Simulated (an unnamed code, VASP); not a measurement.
**Two plane-wave programs on ZrB**

The input INCAR:

```
  PREC = Accurate
  ENCUT = 520
  EDIFF = 1E-6
  ISMEAR = 0
  SIGMA = 0.1
  LREAL = False
  LASPH = True
  NELM = 100
  ALGO = Normal
  ISIF = 2
  LWAVE = False
  LCHARG = True
  GGA = PE
  LELF = True
  LVHAR = True
  NBANDS = 14
```

The input KPOINTS:

```
regular mesh
0
Gamma
  14 14 14
```

POSCAR

```
ZrB
1.0
    0.0000000000      2.4520505293      2.4520505293
    2.4520505293      0.0000000000      2.4520505293
    2.4520505293      2.4520505293      0.0000000000
Zr B
1 1
Direct
    0.0000000000      0.0000000000      0.0000000000
    0.5000000000      0.5000000000      0.5000000000
```

Input for the unnamed code:

```yaml
crystal:
  lattice:
    - [0.0, 2.4520505293, 2.4520505293]
    - [2.4520505293, 0.0, 2.4520505293]
    - [2.4520505293, 2.4520505293, 0.0]
  atoms:
    - { symbol: Zr, position: [0.0, 0.0, 0.0] }
    - { symbol: B, position: [0.5, 0.5, 0.5] }
basis:
  ecutwfc: 420
kpoints:
  mp_grid: { grid: [14, 14, 14] }
  band_path:
    path:
      - [[0.0, 0.0, 0.0], [0.5, 0.0, 0.5], [0.625, 0.25, 0.625]]
      - [[0.375, 0.375, 0.75], [0.0, 0.0, 0.0], [0.5, 0.5, 0.5], [0.5, 0.25, 0.75], [0.5, 0.0, 0.5]]
    npoints: 14
hamiltonian:
  xc: pbe
scf:
  occupations: { method: gaussian, width: 0.1 }
  n_extra_bands: 6
output:
  forces: true
  stress: true
  eigenvalues: true
  populations: true
  dos: { projected: true, de: 0.02, nscf_kmesh: { grid: [21, 21, 21] } }
  bader: true
  write_density: true
  write_potential: true
  elf: true
  volumetric_format: npy
```

Alike in both runs: task single point; functional PBE; k mesh 14 × 14 × 14; occupations gaussian, width 0.1 eV; no spin polarisation.

|  | VASP | unnamed code |
| --- | --- | --- |
| version | VASP 6.6.1 | unnamed code |
| potentials or method | VASP PAW PBE potentials, release 64 (Zr_sv, B), cutoff 520 eV | scalar-relativistic, plane waves, PAW |
| valence electrons in the cell | 15 | 15 |

The unnamed code gave:

| Property | Result |
| --- | --- |
| gap on the k mesh at the Fermi level (eV) | none |
| pressure (GPa) | 0.0 |

Task: What did VASP give for the same quantities?

Result: gap on the k mesh at the Fermi level (eV): none; pressure (GPa): 0.1.

A gap of «none» marks a metal or a gap that the smearing closes. The functional is the same, so the differences come from potentials, cutoffs and numerics.

Cost of the runs:

|  | unnamed code | VASP |
| --- | --- | --- |
| wall time | 14 s | not given |
| run on | 1 thread | 1 core |
| processor | AMD EPYC 7R43 (Zen 3) | Intel Xeon 6975P-C (Granite Rapids) |
| launch command | `dft run input.yaml --threads 1 --pin off --max-ram 2560MiB --backend cpu --events-out ev --progress --plain --runs-dir out` | `mpirun -np 1 vasp_std > vasp.out` |

Each time is that of a single run on a host shared with other jobs, which can slow it. A time includes anything else that the run computed. The unnamed code was a development build.
